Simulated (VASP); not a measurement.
# Te2Mo in VASP: single point with PBE

Aim: the single point of Te2Mo with PBE.

Program: VASP 6.6.1. These are calculated values, not measurements. Logs are shortened: lines on timing, memory, paths and dates and some standing lists are left out, and cuts for length are marked.

### Step 1. The cell of the first run

The cell holds a slab with vacuum, 3 atoms: a = 3.561 Å, b = 3.561 Å, c = 31.534 Å, α = 90.00°, β = 90.00°, γ = 120.00°.

### Step 2. Single point, PBE

Contents of INCAR:

```
PREC = Accurate
ENCUT = 520
EDIFF = 1E-6
ISMEAR = 0
SIGMA = 0.01
LREAL = False
LASPH = True
NELM = 60
ALGO = Normal
ISIF = 2
LWAVE = False
LCHARG = False
LDIPOL = True
IDIPOL = 3
DIPOL = 0.5 0.5 0.285
GGA = PE
NBANDS = 20
```

Contents of KPOINTS:

```
regular mesh
0
Gamma
  6 6 1
```

Contents of POSCAR:

```
Te2Mo
1.0
    3.5613613745      0.0000000000      0.0000000000
   -1.7806806872      3.0842294224      0.0000000000
    0.0000000000      0.0000000000     31.5341825584
Mo Te
1 2
Direct
    0.3333333333      0.6666666667      0.2854045759
    0.6666666667      0.3333333333      0.3421377296
    0.6666666667      0.3333333333      0.2286714223
```

Potentials or basis: VASP PAW PBE potentials, release 64 (Mo_sv, Te).

The run is started by

```console
$ cat potpaw_PBE.64/Mo_sv/POTCAR potpaw_PBE.64/Te/POTCAR > POTCAR
$ mpirun -np 1 vasp_std > vasp.out
```

OUTCAR:

```text
PREC = Accurate
   ENCUT = 520
   EDIFF = 1E-6
   ISMEAR = 0
   LREAL = False
   LASPH = True
   NELM = 60
   ISIF = 2
   GGA = PE

 ion  position               nearest neighbor table
   1  0.333  0.667  0.285-   3 2.73   3 2.73   3 2.73   2 2.73   2 2.73   2 2.73
   2  0.667  0.333  0.342-   1 2.73   1 2.73   1 2.73   3 3.58
   3  0.667  0.333  0.229-   1 2.73   1 2.73   1 2.73   2 3.58

  LATTYP: Found a hexagonal cell.
 ALAT       =     3.5613613745
 C/A-ratio  =     8.8545304007

  Lattice vectors:

 A1 = (   3.5613613745,   0.0000000000,   0.0000000000)
 A2 = (  -1.7806806872,   3.0842294224,   0.0000000000)
 A3 = (   0.0000000000,   0.0000000000,  31.5341825584)

Analysis of symmetry for initial positions (statically):
=====================================================================
 Subroutine PRICEL returns:
 Original cell was already a primitive cell.

 Routine SETGRP: Setting up the symmetry group for a
 hexagonal supercell.

 Subroutine GETGRP returns: Found 12 space group operations
 (whereof  6 operations were pure point group operations)
 out of a pool of 24 trial point group operations.

The static configuration has the point symmetry C_3v.
 The point group associated with its full space group is D_3h.

Analysis of symmetry for dynamics (positions and initial velocities):
=====================================================================
 Subroutine PRICEL returns:
 Original cell was already a primitive cell.

 Routine SETGRP: Setting up the symmetry group for a
 hexagonal supercell.

 Subroutine GETGRP returns: Found 12 space group operations
 (whereof  6 operations were pure point group operations)
 out of a pool of 24 trial point group operations.

The dynamic configuration has the point symmetry C_3v.
 The point group associated with its full space group is D_3h.

 Subroutine INISYM returns: Found 12 space group operations
 (whereof  6 operations are pure point group operations),
 and found     1 'primitive' translations

----------------------------------------------------------------------------------------

                                     Primitive cell

  volume of cell :     346.3732

  direct lattice vectors                    reciprocal lattice vectors
     3.561361375  0.000000000  0.000000000     0.280791499  0.162115048  0.000000000
    -1.780680687  3.084229422  0.000000000     0.000000000  0.324230095  0.000000000
     0.000000000  0.000000000 31.534182558     0.000000000  0.000000000  0.031711620

  length of vectors
     3.561361375  3.561361374 31.534182558     0.324230095  0.324230095  0.031711620

  position of ions in fractional coordinates (direct lattice)
     0.333333333  0.666666667  0.285404576
     0.666666667  0.333333333  0.342137730
     0.666666667  0.333333333  0.228671422

  ion indices of the primitive-cell ions
   primitive index   ion index
                 1           1
                 2           2
                 3           3

----------------------------------------------------------------------------------------

 KPOINTS: regular mesh

Automatic generation of k-mesh.
 Grid dimensions read from file:
 generate k-points for:    6    6    1

 Generating k-lattice:

  Cartesian coordinates                     Fractional coordinates (reciprocal lattice)
     0.046798583  0.027019175  0.000000000     0.166666667  0.000000000  0.000000000
     0.000000000  0.054038349  0.000000000     0.000000000  0.166666667  0.000000000
     0.000000000  0.000000000  0.031711620     0.000000000  0.000000000  1.000000000

  Length of vectors
     0.054038349  0.054038349  0.031711620

  Shift w.r.t. Gamma in fractional coordinates (k-lattice)
     0.000000000  0.000000000  0.000000000

 Subroutine IBZKPT returns following result:
 ===========================================

 Found      7 irreducible k-points:

 Following reciprocal coordinates:
            Coordinates               Weight
  0.000000  0.000000  0.000000      1.000000
  0.166667  0.000000  0.000000      6.000000
  0.333333  0.000000  0.000000      6.000000
  0.500000  0.000000  0.000000      3.000000
  0.166667  0.166667  0.000000      6.000000
  0.333333  0.166667  0.000000     12.000000
  0.333333  0.333333  0.000000      2.000000
   k-points           NKPTS =      7   k-points in BZ     NKDIM =      7   number of bands    NBANDS=     20
   number of dos      NEDOS =    301   number of ions     NIONS =      3
   total plane-waves  NPLWV = 188160
   dimension x,y,z NGX =    28 NGY =   28 NGZ =  240
   dimension x,y,z NGXF=    56 NGYF=   56 NGZF=  480
   ions per type =               1   2
   NGX,Y,Z   is equivalent  to a cutoff of  13.07, 13.07, 12.65 a.u.
   NGXF,Y,Z  is equivalent  to a cutoff of  26.14, 26.14, 25.31 a.u.
 SYSTEM =  unknown system
   PREC   = accura    normal or accurate (medium, high low for compatibility)
   ISTART =      0    job   : 0-new  1-cont  2-samecut
   ICHARG =      2    charge: 1-file 2-atom 10-const
   ISPIN  =      1    spin polarized calculation?
   LNONCOLLINEAR =      F non collinear calculations
   LSORBIT =      F    spin-orbit coupling
   LASPH  =      T    aspherical Exc in radial PAW
   ENCUT  =  520.0 eV  38.22 Ry    6.18 a.u.   6.62  6.62 58.63*2*pi/ulx,y,z
   NELM   =     60;   NELMIN=  2; NELMDL= -5     # of ELM steps
   EDIFF  = 0.1E-05   stopping-criterion for ELM
   LREAL  =      F    real-space projection
   EDIFFG = 0.1E-04   stopping-criterion for IOM
   NSW    =      0    number of steps for IOM
   IBRION =     -1    ionic relax: 0-MD 1-quasi-New 2-CG
   NFREE  =      0    steps in history (QN), initial steepest desc. (CG)
   ISIF   =      2    stress and relaxation
   ISYM   =      2    0-nonsym 1-usesym 2-fastsym
   POTIM  = 0.5000    time-step for ionic-motion
   TEBEG  =    0.0;   TEEND  =   0.0 temperature during run
   PSTRESS=    0.0 pullay stress
   NELECT =      26.0000    total number of electrons
   NUPDOWN=      -1.0000    fix difference up-down
   EMIN   =  10.00;   EMAX   =-10.00  energy-range for DOS
   EFERMI =   0.00;   METHOD = LEGACY
   ISMEAR =     0;   SIGMA  =   0.01  broadening in eV -4-tet -1-fermi 0-gaus
   EFERMI_NEDOS =   21; number of points for ismear=-14 and -15
   IALGO  =     38    algorithm
   IMIX   =      4    mixing-type and parameters
     AMIX     =   0.40;   BMIX     =  1.00
     AMIX_MAG =   1.60;   BMIX_MAG =  1.00
  volume/ion in A,a.u.               =     115.46       779.15
  Fermi-wavevector in a.u.,A,eV,Ry     =   0.690586  1.305019  6.488744  0.476909
  Thomas-Fermi vector in A             =   1.771996
   LORBIT       =      0    0 simple, 1 ext, 2 COOP (PROOUT), +10 PAW based schemes
   GGA     = PE    functional components
   LHFCALC =     F    Hartree Fock is set to
   AEXX    =    0.0000 exact exchange contribution
   IVDW    =     0    specifies the selected vdW correction
   LEPSILON=     F    determine dielectric tensor
   LRPA    =     F    only Hartree local field effects (RPA)
 non-spin polarized calculation
 Gauss-broadening in eV      SIGMA  =   0.01
  energy-cutoff  :      520.00
  volume of cell :      346.37
 maximum number of plane-waves:      9441
 NGX is ok and might be reduce to    28
   NGX = 13   NGY = 13   NGZ =117

 dipolmoment           0.000000      0.000000     -0.000011 electrons x Angstroem

 number of electron      26.0000001 magnetization

 dipolmoment           0.000000      0.000000      0.000007 electrons x Angstroem

 Free energy of the ion-electron system (eV)
  ---------------------------------------------------
  ext. energy  EPLUGINS =         0.00000000
  ---------------------------------------------------
  free energy    TOTEN  =       -18.01816627 eV

  energy without entropy =      -18.01816627  energy(sigma->0) =      -18.01816627

 E-fermi :  -2.0268     XC(G=0):  -2.6661

 val. band max:       -2.1346049425   @ k =   0.3333   0.3333   0.0000
 cond. band min:      -1.0913141186   @ k =   0.3333   0.3333   0.0000
 fundamental gap:      1.0432908239
 Fermi energy:        -2.0267736858

 k-point     1 :       0.0000    0.0000    0.0000
  band No.  band energies     occupation
      1     -62.8018      2.00000
      2     -36.9481      2.00000
      3     -36.8522      2.00000
      4     -36.8522      2.00000
      5     -14.6678      2.00000
      6     -13.6827      2.00000
[... 12 lines left out ...]
     19       2.3797      0.00000
     20       2.8219      0.00000

 k-point     2 :       0.1667    0.0000    0.0000
  band No.  band energies     occupation
      1     -62.7997      2.00000
      2     -36.9417      2.00000
      3     -36.8809      2.00000
      4     -36.8589      2.00000
      5     -14.3047      2.00000
      6     -13.4352      2.00000
[... 12 lines left out ...]
     19       2.8265      0.00000
     20       3.2648      0.00000

 k-point     3 :       0.3333    0.0000    0.0000
  band No.  band energies     occupation
      1     -62.7956      2.00000
      2     -36.9379      2.00000
      3     -36.9290      2.00000
      4     -36.8722      2.00000
      5     -13.3939      2.00000
      6     -12.8260      2.00000
[... 12 lines left out ...]
     19       3.7311      0.00000
     20       3.9044      0.00000

 k-point     4 :       0.5000    0.0000    0.0000
  band No.  band energies     occupation
      1     -62.7935      2.00000
      2     -36.9661      2.00000
      3     -36.9226      2.00000
      4     -36.8789      2.00000
      5     -12.7600      2.00000
      6     -12.4260      2.00000
[... 12 lines left out ...]
     19       3.8400      0.00000
     20       4.4447      0.00000

 k-point     5 :       0.1667    0.1667    0.0000
  band No.  band energies     occupation
      1     -62.7966      2.00000
      2     -36.9322      2.00000
      3     -36.9184      2.00000
      4     -36.8742      2.00000
      5     -13.6592      2.00000
      6     -12.9986      2.00000
[... 12 lines left out ...]
     19       3.6690      0.00000
     20       4.1347      0.00000

 k-point     6 :       0.3333    0.1667    0.0000
  band No.  band energies     occupation
      1     -62.7935      2.00000
      2     -36.9519      2.00000
      3     -36.9226      2.00000
      4     -36.8933      2.00000
      5     -12.8016      2.00000
      6     -12.4357      2.00000
[... 12 lines left out ...]
     19       4.6767      0.00000
     20       4.6972      0.00000

 k-point     7 :       0.3333    0.3333    0.0000
  band No.  band energies     occupation
      1     -62.7925      2.00000
      2     -36.9393      2.00000
      3     -36.9235      2.00000
      4     -36.9194      2.00000
      5     -12.4711      2.00000
      6     -12.2105      2.00000
[... 12 lines left out ...]
     19       3.0697      0.00000
     20       5.2363      0.00000

------------------------ aborting loop because EDIFF is reached ----------------------------------------

 vacuum level on the upper side and lower side of the slab       (xc-potential included)        -0.006        -0.006

  FORCE on cell =-STRESS in cart. coord.  units (eV):
  Direction    XX          YY          ZZ          XY          YZ          ZX
  --------------------------------------------------------------------------------------
  -------------------------------------------------------------------------------------
  Total        0.1582331      0.1582331      0.8619326      0.0000000      0.0000000      0.0000000
  in kB        0.7319200      0.7319200      3.9869388      0.0000000      0.0000000      0.0000000
  external PRESSURE =       1.8169263 kB  Pullay stress =       0.0000000 kB

 VOLUME and BASIS-vectors are now :
 -----------------------------------------------------------------------------
  energy-cutoff  :      520.00
  volume of cell :      346.37
      direct lattice vectors                 reciprocal lattice vectors
     3.561361375  0.000000000  0.000000000     0.280791499  0.162115048  0.000000000
    -1.780680687  3.084229422  0.000000000     0.000000000  0.324230095  0.000000000
     0.000000000  0.000000000 31.534182558     0.000000000  0.000000000  0.031711620

 POSITION                                       TOTAL-FORCE (eV/Angst)
 -----------------------------------------------------------------------------------
     -0.00000      2.05615      9.00000         0.000000      0.000000      0.000000
      1.78068      1.02808     10.78903        -0.000000     -0.000000      0.244164
      1.78068      1.02808      7.21097        -0.000000     -0.000000     -0.244164
 -----------------------------------------------------------------------------------
    total drift:                                0.000000     -0.000000      0.000094

  FREE ENERGIE OF THE ION-ELECTRON SYSTEM (eV)
  ---------------------------------------------------
  free  energy   TOTEN  =       -18.0181662661 eV

  energy  without entropy=      -18.0181662661  energy(sigma->0) =      -18.01816627

 vacuum level on the upper side and lower side of the slab         2.784         2.784
```

It took 95 s on 1 thread of Intel Xeon 6975P-C, shared host; peak memory 0.45 GiB.

What came out:

```yaml
Free_energy: -18.0182 eV
Largest_force: 0.244 eV/Å
Band_gap_on_the_k_mesh: 1.04 eV, direct
```

Forces in eV/Å, atoms in the order of the input:
```
Mo   0.000  0.000  0.000
Te   0.000  0.000  0.244
Te   0.000  0.000 -0.244
```

Caveat: spin-orbit coupling is left out, which moves the levels of the heavy elements.
